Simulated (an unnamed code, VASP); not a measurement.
MgO2 in VASP and in the unnamed code

Contents of POSCAR:

```
MgO2
1.0
    1.5566181855      0.8987139284      3.5987982411
   -1.5566181855      0.8987139284      3.5987982411
    0.0000000000     -1.7974278569      3.5987982411
Mg O
1 2
Direct
    0.0000000000      0.0000000000      0.0000000000
    0.4287860000      0.4287860000      0.4287860000
    0.5712140000      0.5712140000      0.5712140000
```

File INCAR.step1:

```
PREC = Accurate
ENCUT = 920
ISMEAR = 0
SIGMA = 0.05
LREAL = F
LASPH = T
NELM = 120
NBANDS = 18
GGA = PE
ALGO = Normal
EDIFF = 1E-5
LWAVE = T
LCHARG = F
GGA_COMPAT = F
```

File INCAR.step2:

```
PREC = Accurate
ENCUT = 920
EDIFF = 1E-6
ISMEAR = 0
SIGMA = 0.05
LREAL = F
LASPH = T
NELM = 120
ALGO = Normal
ISIF = 2
LWAVE = F
LCHARG = F
METAGGA = R2SCAN
LMIXTAU = T
NBANDS = 18
ISTART = 1
GGA_COMPAT = F
```

File KPOINTS:

```
regular mesh
0
Gamma
  12 12 12
```

Input for the unnamed code:

```yaml
crystal:
  lattice:
    - [1.5566181855, 0.8987139284, 3.5987982411]
    - [-1.5566181855, 0.8987139284, 3.5987982411]
    - [0.0, -1.7974278569, 3.5987982411]
  atoms:
    - { symbol: Mg, position: [0.0, 0.0, 0.0] }
    - { symbol: O, position: [0.428786, 0.428786, 0.428786] }
    - { symbol: O, position: [0.571214, 0.571214, 0.571214] }
basis:
  ecutwfc: 500
kpoints:
  mp_grid: { grid: [12, 12, 12] }
hamiltonian:
  xc: r2scan
scf:
  occupations: { method: gaussian, width: 0.05 }
output:
  forces: true
  stress: true
  eigenvalues: true
```

Change from the starting cell: strain -0.030 along x and y, +0.030 along z, atoms carried along.

Alike in both runs: task single point; functional r2SCAN; k mesh 12 × 12 × 12; occupations gaussian, width 0.05 eV; no spin polarisation.

```csv
,VASP,unnamed code
version,VASP 6.6.1,unnamed code
potentials or method,"VASP PAW PBE potentials, release 64 (Mg_sv, O)","scalar-relativistic, plane waves, PAW"
plane-wave cutoff (eV),920,500
valence electrons in the cell,22,22
```

```csv
,VASP,unnamed code,unnamed code less VASP
gap on the k mesh at the Fermi level (eV),2.21,2.22,+0.014
least direct gap on the mesh (eV),2.21,2.22,+0.014
pressure (GPa),-3.6,-4.2,-0.64
"traceless stress, the component that is largest in VASP (GPa)",-15.33,-16.08,-0.754
rms of the force components (eV/Å),0.518,0.576,+0.0577
```

VASP's potentials were made for PBE, not for r2SCAN. Atom by atom the forces differ by 0.058 eV/Å (rms over components).

Run times:

|  | VASP | unnamed code |
| --- | --- | --- |
| wall time | not given | 5.6 s |
| run on | 1 core | 1 thread |
| processor | AMD EPYC 9R45 (Zen 5) | Intel Xeon 6975P-C (Granite Rapids) |
| launch command | `mpirun -np 1 vasp_std > vasp.out` | `dft run input.yaml --threads 1 --pin off --max-ram 2560MiB --backend cpu --events-out ev --progress --plain --runs-dir out` |

Each run was timed once on a host shared with other jobs, which can slow it. A run may also have computed things that aren't shown. The unnamed code was a development build. These times show the scale of the cost.
